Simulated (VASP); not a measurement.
## BeTe: single point with PBEsol

The system is BeTe.

```
Be Te
1.0
     0.03979    2.80030    2.80030
     2.80030    0.03979    2.80030
     2.80030    2.80030    0.03979
Be Te
1 1
Direct
  0.00096 0.00096 0.00096
  0.24904 0.24904 0.24904
```

```
Program             : VASP 6.6.1
Task                : single point
Functional          : PBEsol
Potentials or basis : VASP PAW PBE potentials, release 64 (Be, Te)
Cutoff              : 600 eV
k mesh              : 9 × 9 × 9
Occupations         : gaussian, width 0.01 eV
Spin                : non-collinear spin, zero start, spin-orbit coupling
Starting moments    : [[0.0, 0.0, 0.0], [0.0, 0.0, 0.0]] μB
```

```
Pressure                                              : 1.8 GPa
Net moment                                            : 0.00 μB per cell
Valence electrons inside the program's atomic spheres : Be 0.98; Te 3.53
```

Stress tensor (GPa, compression positive):
```
 1.83 -0.76 -0.76
-0.76  1.83 -0.76
-0.76 -0.76  1.83
```

Moments on the atoms (μB; x, y, z):
```
Be  0.00 0.00 0.00
Te  0.00 0.00 0.00
```

Run time: 7.5 min on 1 thread of Oxide Virtual Turin-like Processor, on a shared host, peak memory 0.44 GiB.

Caveat: the PAW data sets were made with another functional, which shifts forces and pressure a little.
